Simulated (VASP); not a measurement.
# Si2Ni (Immm) in VASP: further runs, part 2 of 2

VASP 6.6.1. Earlier steps stand in the parts before.

## Step 3: Single point, PBE (strain +0.1312 x Voigt [0, 0, 0, 1, 0, 0])

The input, INCAR:

```
SYSTEM = Si2Ni
ALGO = Normal
EDIFF = 1E-7
ENCUT = 520
GGA = PE
ISIF = 2
ISMEAR = 0
LASPH = .True.
LCHARG = .False.
LREAL = .False.
LWAVE = .False.
NBANDS = 16
NELM = 80
PREC = Accurate
SIGMA = 0.15
```

The input, KPOINTS:

```
k-points
0
Gamma
  16 16 16
  0 0 0
```

The input, POSCAR:

```
Si2Ni
1.0
    0.0000000000      2.9020687867      2.9020687867
    2.7234129004      0.1786558863      2.7234129004
    2.7234129004      2.7234129004      0.1786558863
Si Ni
2 1
Direct
    0.2500000000      0.2500000000      0.2500000000
    0.7500000000      0.7500000000      0.7500000000
    0.0000000000      0.0000000000      0.0000000000
```

Potentials or basis: VASP PAW PBE potentials, release 64 (Si, Ni).

Run with:

```
$ cat potpaw_PBE.64/Si/POTCAR potpaw_PBE.64/Ni/POTCAR > POTCAR
$ mpirun -np 1 vasp_std > vasp.out
```

OUTCAR:

```text
SYSTEM = Si2Ni
   EDIFF = 1E-7
   ENCUT = 520
   GGA = PE
   ISIF = 2
   ISMEAR = 0
   LASPH = .True.
   LREAL = .False.
   NELM = 80
   PREC = Accurate

 ion  position               nearest neighbor table
   1  0.250  0.250  0.250-   3 2.26   3 2.26   3 2.46   3 2.46   2 2.72   2 2.72   2 2.73   2 2.73
                             2 2.73   2 2.73
   2  0.750  0.750  0.750-   3 2.26   3 2.26   3 2.46   3 2.46   1 2.72   1 2.72   1 2.73   1 2.73
                             1 2.73   1 2.73
   3  0.000  0.000  0.000-   2 2.26   2 2.26   1 2.26   1 2.26   1 2.46   2 2.46   2 2.46   1 2.46

  LATTYP: Found a body centered orthorhombic cell.
 ALAT       =     3.5988298823
 B/A-ratio  =     1.1404109589
 C/A-ratio  =     1.5134991036

  Lattice vectors:

 A1 = (  -2.7234129004,   2.7234129004,   0.1786558863)
 A2 = (  -2.7234129004,  -2.7234129004,  -0.1786558863)
 A3 = (   2.7234129004,   0.1786558863,   2.7234129004)

Analysis of symmetry for initial positions (statically):
=====================================================================
[... 173 lines left out ...]

 E-fermi :  10.0373     XC(G=0): -11.5078

 val. band max:       10.0364443585   @ k =   0.4375   0.1875   0.1875
 cond. band min:      10.0401610620   @ k =   0.3125   0.2500  -0.0000
 fundamental gap:      0.0037167035
 Fermi energy:        10.0373141904

 k-point     1 :       0.0000    0.0000    0.0000
  band No.  band energies     occupation
      1      -3.4933      2.00000
      2       4.8982      2.00000
      3       5.0117      2.00000
      4       5.2025      2.00000
      5       6.7154      2.00000
      6       6.7795      2.00000
[... 433 lines left out ...]
      3       5.0669      2.00000
      4       5.2563      2.00000
      5       6.6072      2.00000
      6       6.7759      2.00000
[... 8 lines left out ...]
     15      15.0890      0.00000
     16      15.8067      0.00000

 [... further k-points ...]

------------------------ aborting loop because EDIFF is reached ----------------------------------------

  FORCE on cell =-STRESS in cart. coord.  units (eV):
  Direction    XX          YY          ZZ          XY          YZ          ZX
  --------------------------------------------------------------------------------------
  -------------------------------------------------------------------------------------
  Total        0.3175177      0.9286779      0.9286779     -0.0000000     -3.5109205      0.0000000
  in kB       12.6468113     36.9894750     36.9894750     -0.0000000   -139.8408535      0.0000000
  external PRESSURE =      28.8752538 kB  Pullay stress =       0.0000000 kB

 VOLUME and BASIS-vectors are now :
 -----------------------------------------------------------------------------
  energy-cutoff  :      520.00
  volume of cell :       40.23
      direct lattice vectors                 reciprocal lattice vectors
     0.000000000  2.902068787  2.902068787    -0.183593167  0.172290885  0.172290885
     2.723412900  0.178655886  2.723412900     0.183593167 -0.196482414  0.196482414
     2.723412900  2.723412900  0.178655886     0.183593167  0.196482414 -0.196482414

 POSITION                                       TOTAL-FORCE (eV/Angst)
 -----------------------------------------------------------------------------------
      1.36171      1.45103      1.45103        -1.021735      0.000000      0.000000
      4.08512      4.35310      4.35310         1.021735     -0.000000     -0.000000
      0.00000      0.00000      0.00000        -0.000000      0.000000     -0.000000
 -----------------------------------------------------------------------------------
    total drift:                                0.000000     -0.000000      0.000000

  FREE ENERGIE OF THE ION-ELECTRON SYSTEM (eV)
  ---------------------------------------------------
  free  energy   TOTEN  =       -17.1366565502 eV

  energy  without entropy=      -17.1259051909  energy(sigma->0) =      -17.13128087
```

Run time: 13 min. Hardware: 1 thread of Intel Xeon 8259CL, shared host; peak memory 0.5 GiB.

Results:

```yaml
Free_energy: -17.1367 eV
Pressure: 2.9 GPa
Largest_force: 1.022 eV/Å
Band_gap_on_the_k_mesh: zero (bands 9 and 10 overlap by 2.42 eV)
```

Forces in eV/Å, atoms in the order of the input:
```
Si  -1.022  0.000  0.000
Si   1.022  0.000  0.000
Ni   0.000  0.000  0.000
```

Levels at points of the mesh, in eV from the Fermi level:
```
           k point  band 5  band 6  band 7  band 8  band 9  band 10  band 11  band 12  band 13  band 14
(0.00, 0.00, 0.00)   -3.32   -3.26   -0.90    1.20    1.61     1.74     2.59     3.07     3.14     4.84
(0.50, 0.00, 0.00)   -3.31   -3.13   -3.10   -1.13   -0.50     1.87     2.48     2.52     3.42     7.29
(0.00, 0.50, 0.00)   -3.85   -3.12   -3.10   -1.74   -1.57     1.30     1.48     1.59     2.68     8.78
(0.50, 0.50, 0.00)   -4.25   -3.42   -3.37   -3.20   -2.95    -0.34     1.60     7.43     7.72     8.33
(0.00, 0.50, 0.50)   -3.69   -3.26   -3.20   -3.17   -2.89    -0.59     2.11     8.10     8.28     8.56
```

Caveat: the cell differs from its parent crystal (strain +0.1312 x Voigt [0, 0, 0, 1, 0, 0]); forces of over 1 eV/Å act on the atoms, so gaps and moduli don't describe the material at rest. Spin polarisation is off, so any magnetic state and its effect on volume and gap are missing.

## Step 4: Single point, PBE (strain +0.1125 x Voigt [0, 0, 0, 1, 0, 0])

The input, INCAR:

```
SYSTEM = Si2Ni
PREC = Accurate
ENCUT = 520
EDIFF = 1E-7
ISMEAR = 0
SIGMA = 0.15
LREAL = .FALSE.
LASPH = .TRUE.
NELM = 80
ALGO = Normal
ISIF = 2
LWAVE = .FALSE.
LCHARG = .TRUE.
GGA = PE
LELF = .TRUE.
LVHAR = .TRUE.
NBANDS = 16
```

The input, KPOINTS:

```
Automatic mesh
0
G
  16 16 16
  0 0 0
```

The input, POSCAR:

```
Si2Ni
1.0
    0.0000000000      2.8766048760      2.8766048760
    2.7234129004      0.1531919756      2.7234129004
    2.7234129004      2.7234129004      0.1531919756
Si Ni
2 1
Direct
    0.2500000000      0.2500000000      0.2500000000
    0.7500000000      0.7500000000      0.7500000000
    0.0000000000      0.0000000000      0.0000000000
```

Run with:

```
$ cat potpaw_PBE.64/Si/POTCAR potpaw_PBE.64/Ni/POTCAR > POTCAR
$ mpirun -np 1 vasp_std > vasp.out
```

Run time: 15 min. Hardware: 1 thread of Intel Xeon 8259CL, shared host; peak memory 0.49 GiB.

Results (log left out):

| Item | Value |
| --- | --- |
| Free energy | -17.1990 eV |
| Pressure | 2.1 GPa |
| Largest force | 0.852 eV/Å |
| Band gap on the k mesh | zero (bands 9 and 10 overlap by 2.29 eV) |

Forces on the atoms (eV/Å):
```
Si  -0.852  0.000  0.000
Si   0.852  0.000  0.000
Ni   0.000  0.000  0.000
```

Stress tensor (GPa, compression positive):
```
  0.78   0.00   0.00
  0.00   2.78 -12.08
  0.00 -12.08   2.78
```

Levels at points of the mesh, in eV from the Fermi level:
| k point | band 6 | band 7 | band 8 | band 9 | band 10 | band 11 | band 12 | band 13 |
| --- | --- | --- | --- | --- | --- | --- | --- | --- |
| (0.00, 0.00, 0.00) | -3.28 | -0.79 | 1.26 | 1.64 | 1.82 | 2.44 | 2.91 | 3.03 |
| (0.50, 0.00, 0.00) | -3.14 | -3.12 | -1.16 | -0.64 | 1.88 | 2.36 | 2.40 | 3.26 |
| (0.00, 0.50, 0.00) | -3.13 | -3.11 | -1.71 | -1.53 | 1.39 | 1.50 | 1.61 | 2.62 |
| (0.50, 0.50, 0.00) | -3.42 | -3.38 | -3.22 | -2.95 | -0.36 | 1.58 | 7.52 | 7.83 |
| (0.00, 0.50, 0.50) | -3.39 | -3.27 | -3.21 | -2.90 | -0.55 | 1.96 | 8.02 | 8.24 |

Caveat: the cell differs from its parent crystal (strain +0.1125 x Voigt [0, 0, 0, 1, 0, 0]). Spin polarisation is off, so any magnetic state and its effect on volume and gap are missing.

## Step 5: Single point, PBE (strain +0.0937 x Voigt [0, 0, 0, 1, 0, 0])

The input, INCAR:

```
SYSTEM = Si2Ni
ALGO = Normal
EDIFF = 1E-6
ENCUT = 520
GGA = PE
ISIF = 2
ISMEAR = 0
LASPH = .TRUE.
LCHARG = .TRUE.
LELF = .TRUE.
LREAL = .FALSE.
LVHAR = .TRUE.
LWAVE = .FALSE.
NBANDS = 16
NELM = 80
PREC = Accurate
SIGMA = 0.15
```

The input, KPOINTS:

```
k-points
0
G
  16 16 16
  0 0 0
```

The input, POSCAR:

```
Si2Ni
1.0
    0.0000000000      2.8510047948      2.8510047948
    2.7234129004      0.1275918944      2.7234129004
    2.7234129004      2.7234129004      0.1275918944
Si Ni
2 1
Direct
    0.2500000000      0.2500000000      0.2500000000
    0.7500000000      0.7500000000      0.7500000000
    0.0000000000      0.0000000000      0.0000000000
```

Run with:

```
$ cat potpaw_PBE.64/Si/POTCAR potpaw_PBE.64/Ni/POTCAR > POTCAR
$ mpirun -np 1 vasp_std > vasp.out
```

Run time: 15 min. Hardware: 1 thread of Intel Xeon 8259CL, shared host; peak memory 0.49 GiB.

The run converged. Its results:

| Property | Result |
| --- | --- |
| Free energy | -17.2524 eV |
| Pressure | 1.4 GPa |
| Largest force | 0.690 eV/Å |
| Band gap on the k mesh | zero (bands 9 and 10 overlap by 2.18 eV) |

Forces on the atoms (eV/Å):
```
Si  -0.690  0.000  0.000
Si   0.690  0.000  0.000
Ni   0.000  0.000  0.000
```

Stress tensor (GPa, compression positive):
```
  0.33   0.00   0.00
  0.00   1.89 -10.17
  0.00 -10.17   1.89
```

Levels at points of the mesh, in eV from the Fermi level:
```csv
k point,band 6,band 7,band 8,band 9,band 10,band 11,band 12,band 13
"(0.00, 0.00, 0.00)",-3.30,-0.69,1.31,1.66,1.90,2.30,2.75,2.92
"(0.50, 0.00, 0.00)",-3.16,-3.13,-1.19,-0.78,1.88,2.25,2.29,3.10
"(0.00, 0.50, 0.00)",-3.14,-3.13,-1.67,-1.50,1.47,1.52,1.63,2.56
"(0.50, 0.50, 0.00)",-3.43,-3.40,-3.23,-2.95,-0.37,1.56,7.59,7.92
"(0.00, 0.50, 0.50)",-3.58,-3.27,-3.25,-2.92,-0.52,1.83,7.95,8.20
```

Caveat: the cell differs from its parent crystal (strain +0.0937 x Voigt [0, 0, 0, 1, 0, 0]).

## Step 6: Summary

```csv
cell,gap on the mesh (eV),pressure (GPa),largest force (eV/Å)
"a = 3.563, b = 3.857, c = 3.857 Å, angles 64.9, 62.5, 62.5°, 3 atoms",none,3.7,1.20
"a = 4.104, b = 3.856, c = 3.856 Å, angles 55.6, 57.8, 57.8°, 3 atoms",none,2.9,1.02
"a = 4.068, b = 3.855, c = 3.855 Å, angles 56.3, 58.1, 58.1°, 3 atoms",none,2.1,0.85
"a = 4.032, b = 3.854, c = 3.854 Å, angles 56.9, 58.5, 58.5°, 3 atoms",none,1.4,0.69
```

Alike in all rows: task single point; level PBE; potentials or basis VASP PAW PBE potentials, release 64 (Si, Ni); no spin polarisation; k mesh 16 × 16 × 16; cutoff (eV) 520; smearing gaussian 0.15 eV.

Caveats: forces of over 1 eV/Å act on the atoms, so gaps and moduli don't describe the material at rest (at least some runs); the cell stands under pressure (at least some runs).

Absolute energies hang on the potentials; compare differences alone.
